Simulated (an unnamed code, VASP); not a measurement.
**Si in VASP and in the unnamed code**

```xyz
2
Lattice="-0.0994 2.7316 2.7316 2.7316 -0.0994 2.7316 2.7316 2.7316 -0.0994" Properties=species:S:1:pos:R:3 pbc="T T T"
Si   -0.0110   -0.0110   -0.0110
Si    1.3520    1.3520    1.3520
```

Change from the starting cell: epitaxial_111 strain +4.0%.

Alike in both runs: task single point; functional r2SCAN; k mesh 8 × 8 × 8; no spin polarisation.

```csv
,VASP,unnamed code
version,VASP 6.6.1,unnamed code
potentials or method,"VASP PAW PBE potentials, release 64 (Si)","plane waves, PAW"
plane-wave cutoff (eV),520,500
occupations,"gaussian, width 0.01 eV",fixed
valence electrons in the cell,8,8
```

|  | VASP | unnamed code | unnamed code less VASP |
| --- | --- | --- | --- |
| gap on the k mesh at the Fermi level (eV) | 0.54 | 0.53 | -0.009 |
| pressure (GPa) | -5.5 | -5.3 | +0.20 |
| traceless stress, the component that is largest in VASP (GPa) | 2.68 | 2.66 | -0.018 |

VASP's potentials were made for PBE, not for r2SCAN.

How long it took:

- unnamed code: 1.9 s of wall time on 2 threads of an AMD EPYC 7R13 (Zen 3), started by `dft run input.yaml --threads 2 --pin off --max-ram 20275MiB --backend cpu --events-out ev --progress --plain --runs-dir out`.

Each time is that of a single run on a shared host, so it is rough. A time includes anything else that the run computed. The unnamed code was a development build.
